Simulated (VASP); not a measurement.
# BP (I-4m2) in VASP: notebook, part 2 of 2

VASP 6.6.1. Earlier steps stand in the parts before.

## (3) Single point, PBE

This run uses another cell than the first one, of 11.62 Å³/atom.

File INCAR:

```
PREC = Accurate ; ENCUT = 500
EDIFF = 1E-6 ; ISMEAR = 0
SIGMA = 0.05 ; LREAL = False
LASPH = True ; NELM = 120
ALGO = Normal ; ISIF = 2
LWAVE = False ; LCHARG = True
GGA = PE ; LELF = True
LVHAR = True ; NBANDS = 11
GGA_COMPAT = False
```

File KPOINTS:

```
Automatic mesh
0
Gamma
  8 8 8
```

File POSCAR:

```
BP
1.0
    0.0000000000      2.2690000000      2.2576550000
    2.2690000000      0.0000000000      2.2576550000
    2.2690000000      2.2690000000      0.0000000000
B P
1 1
Direct
    0.0000000000      0.0000000000      0.0000000000
    0.2500000000      0.2500000000      0.2500000000
```

Potentials or basis: VASP PAW PBE potentials, release 64 (B, P).

Started as:

```bash
$ cat potpaw_PBE.64/B/POTCAR potpaw_PBE.64/P/POTCAR > POTCAR
$ mpirun -np 1 vasp_std > vasp.out
```

OUTCAR:

```text
PREC = Accurate
   ENCUT = 500
   EDIFF = 1E-6
   ISMEAR = 0
   LREAL = False
   LASPH = True
   NELM = 120
   ISIF = 2
   GGA = PE

 ion  position               nearest neighbor table
   1  0.000  0.000  0.000-   2 1.96   2 1.96   2 1.96   2 1.96
   2  0.250  0.250  0.250-   1 1.96   1 1.96   1 1.96   1 1.96

  LATTYP: Found a body centered tetragonal cell.
 ALAT       =     3.2088505730
 C/A-ratio  =     1.4071424946

  Lattice vectors:

 A1 = (   0.0000000000,  -2.2690000000,  -2.2576550000)
 A2 = (   0.0000000000,   2.2690000000,  -2.2576550000)
 A3 = (   2.2690000000,   0.0000000000,   2.2576550000)

Analysis of symmetry for initial positions (statically):
=====================================================================
 Subroutine PRICEL returns:
 Original cell was already a primitive cell.

 Routine SETGRP: Setting up the symmetry group for a
 body centered tetragonal supercell.

 Subroutine GETGRP returns: Found  8 space group operations
 (whereof  8 operations were pure point group operations)
 out of a pool of 16 trial point group operations.

The static configuration has the point symmetry D_2d.

Analysis of symmetry for dynamics (positions and initial velocities):
=====================================================================
 Subroutine PRICEL returns:
 Original cell was already a primitive cell.

 Routine SETGRP: Setting up the symmetry group for a
 body centered tetragonal supercell.

 Subroutine GETGRP returns: Found  8 space group operations
 (whereof  8 operations were pure point group operations)
 out of a pool of 16 trial point group operations.

The dynamic configuration has the point symmetry D_2d.

 Subroutine INISYM returns: Found  8 space group operations
 (whereof  8 operations are pure point group operations),
 and found     1 'primitive' translations

----------------------------------------------------------------------------------------

                                     Primitive cell

  volume of cell :      23.2464
[... 117 lines left out ...]
   IVDW    =     0    specifies the selected vdW correction
   LEPSILON=     F    determine dielectric tensor
   LRPA    =     F    only Hartree local field effects (RPA)
 non-spin polarized calculation
 Gauss-broadening in eV      SIGMA  =   0.05
  energy-cutoff  :      500.00
  volume of cell :       23.25
 maximum number of plane-waves:       604
   NGX = 11   NGY = 11   NGZ = 11

 number of electron       8.0000000 magnetization

 Free energy of the ion-electron system (eV)
  ---------------------------------------------------
  ext. energy  EPLUGINS =         0.00000000
  ---------------------------------------------------
  free energy    TOTEN  =       -12.92693843 eV

  energy without entropy =      -12.92693843  energy(sigma->0) =      -12.92693843

 E-fermi :   7.7751     XC(G=0): -10.9285

 val. band max:        7.5258935364   @ k =   0.0000   0.0000   0.0000
 cond. band min:       8.7131586850   @ k =   0.3750   0.3750   0.0000
 fundamental gap:      1.1872651486
 Fermi energy:         7.7751219632

 k-point     1 :       0.0000    0.0000    0.0000
  band No.  band energies     occupation
      1      -8.0124      2.00000
      2       7.4768      2.00000
      3       7.4768      2.00000
      4       7.5259      2.00000
      5      10.8821      0.00000
      6      10.9105      0.00000
      7      10.9105      0.00000
      8      14.9435      0.00000
      9      19.0397      0.00000
     10      19.5694      0.00000
     11      19.7012      0.00000
[... 309 lines left out ...]
 k-point    24 :       0.3750    0.0000    0.1250
  band No.  band energies     occupation
      1      -5.8506      2.00000
      2       0.9006      2.00000
      3       5.1564      2.00000
      4       5.2028      2.00000
      5      11.0304      0.00000
      6      13.1604      0.00000
      7      13.7051      0.00000
      8      15.4300      0.00000
      9      19.9325      0.00000
     10      21.2152      0.00000
     11      22.0153      0.00000

 [... further k-points ...]

------------------------ aborting loop because EDIFF is reached ----------------------------------------

  FORCE on cell =-STRESS in cart. coord.  units (eV):
  Direction    XX          YY          ZZ          XY          YZ          ZX
  --------------------------------------------------------------------------------------
  -------------------------------------------------------------------------------------
  Total        0.1904533      0.1904533      0.3845571      0.0000000      0.0000000      0.0000000
  in kB       13.1263048     13.1263048     26.5042090      0.0000000      0.0000000      0.0000000
  external PRESSURE =      17.5856062 kB  Pullay stress =       0.0000000 kB

 VOLUME and BASIS-vectors are now :
 -----------------------------------------------------------------------------
  energy-cutoff  :      500.00
  volume of cell :       23.25
      direct lattice vectors                 reciprocal lattice vectors
     0.000000000  2.269000000  2.257655000    -0.220361393  0.220361393  0.221468736
     2.269000000  0.000000000  2.257655000     0.220361393 -0.220361393  0.221468736
     2.269000000  2.269000000  0.000000000     0.220361393  0.220361393 -0.221468736

 POSITION                                       TOTAL-FORCE (eV/Angst)
 -----------------------------------------------------------------------------------
      0.00000      0.00000      0.00000         0.000000      0.000000      0.000000
      1.13450      1.13450      1.12883        -0.000000     -0.000000     -0.000000
 -----------------------------------------------------------------------------------
    total drift:                                0.000000      0.000000      0.000000

  FREE ENERGIE OF THE ION-ELECTRON SYSTEM (eV)
  ---------------------------------------------------
  free  energy   TOTEN  =       -12.9269384266 eV

  energy  without entropy=      -12.9269384266  energy(sigma->0) =      -12.92693843
```

OSZICAR:

```text
N       E                     dE             d eps       ncg     rms          rms(c)
DAV:   1     0.798699216080E+01    0.79870E+01   -0.39274E+03  1306   0.646E+02
DAV:   2    -0.130570665914E+02   -0.21044E+02   -0.20069E+02  1821   0.106E+02
DAV:   3    -0.136434414937E+02   -0.58637E+00   -0.58415E+00  1638   0.152E+01
DAV:   4    -0.136458657127E+02   -0.24242E-02   -0.24238E-02  1508   0.109E+00
DAV:   5    -0.136458776524E+02   -0.11940E-04   -0.11939E-04  1585   0.787E-02    0.726E+00
DAV:   6    -0.130268299240E+02    0.61905E+00   -0.14065E+00  1469   0.514E+00    0.391E+00
DAV:   7    -0.129342889706E+02    0.92541E-01   -0.23710E-01  1619   0.242E+00    0.134E+00
DAV:   8    -0.129264066118E+02    0.78824E-02   -0.26845E-02  1519   0.935E-01    0.196E-01
DAV:   9    -0.129267303155E+02   -0.32370E-03   -0.70792E-04  1497   0.180E-01    0.125E-01
DAV:  10    -0.129269270513E+02   -0.19674E-03   -0.24745E-04  1469   0.988E-02    0.284E-02
DAV:  11    -0.129269375485E+02   -0.10497E-04   -0.11289E-05  1641   0.222E-02    0.337E-02
DAV:  12    -0.129269385506E+02   -0.10021E-05   -0.46209E-06  1475   0.106E-02    0.145E-02
DAV:  13    -0.129269384266E+02    0.12403E-06   -0.12516E-07   778   0.231E-03
   1 F= -.12926938E+02 E0= -.12926938E+02  d E =-.892681E-15
```

Wall time 6 s (1 thread of Intel Xeon 8481C, shared host); peak memory 0.14 GiB.

Results:

```yaml
Free_energy: -12.9269 eV
Pressure: 1.8 GPa
Band_gap_on_the_k_mesh: 1.19 eV (least direct gap 3.36 eV)
```
